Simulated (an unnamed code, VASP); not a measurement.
Zn5CdTe6: VASP beside the unnamed code

```xyz
12
Lattice="4.4149 0.0000 0.0000 0.0000 4.4149 0.0000 0.0000 0.0000 18.8093" Properties=species:S:1:pos:R:3 pbc="T T T"
Zn    2.2074    2.2074    3.2966
Zn    0.0000    0.0000    6.3507
Zn    2.2074    2.2074    9.4047
Zn    0.0000    0.0000   12.4586
Zn    2.2074    2.2074   15.5127
Cd    0.0000    0.0000    0.0000
Te    2.2074    0.0000    4.8242
Te    0.0000    2.2074    7.8777
Te    2.2074    0.0000   10.9316
Te    0.0000    2.2074   13.9851
Te    2.2074    0.0000   17.0298
Te    0.0000    2.2074    1.7795
```

Alike in both runs: functional PBE; k mesh 6 × 6 × 2; occupations gaussian, width 0.02 eV; no spin polarisation.

The unnamed code relaxed the structure, and its values are those at the end. VASP's run is a single point on that final structure, the one shown.

|  | VASP | unnamed code |
| --- | --- | --- |
| version | VASP 6.6.1 | unnamed code |
| potentials or method | VASP PAW PBE potentials, release 64 (Zn, Cd, Te), cutoff 520 eV | scalar-relativistic, plane waves, PAW |
| valence electrons in the cell | 108 | 176 |

```csv
,VASP,unnamed code,unnamed code less VASP
gap on the k mesh at the Fermi level (eV),0.93,0.93,+0.001
least direct gap on the mesh (eV),0.93,0.93,+0.001
pressure (GPa),0.1,0.0,-0.08
```

With one functional, cell and mesh, what is left measures potentials, basis and numerics. VASP's potentials hold 108 valence electrons a cell and the unnamed code's 176, so a difference there can come from the potentials and not from the codes.

Spin-orbit coupling is off throughout.

Time and hardware:

|  | VASP | unnamed code |
| --- | --- | --- |
| wall time | not given | 292 s |
| run on | 1 core | 1 thread |
| processor | Intel Xeon 8259CL | Intel Xeon Platinum 8259CL (Skylake/Cascade Lake) |
| launch command | `mpirun -np 1 vasp_std > vasp.out` | `dft run input.yaml --threads 1 --pin off --max-ram 2560MiB --backend cpu --events-out ev --progress --plain --runs-dir out` |

Each run was timed once on a host shared with other jobs, which can slow it. The unnamed code's time covers its whole relaxation, of 4 steps. The unnamed code was a development build.
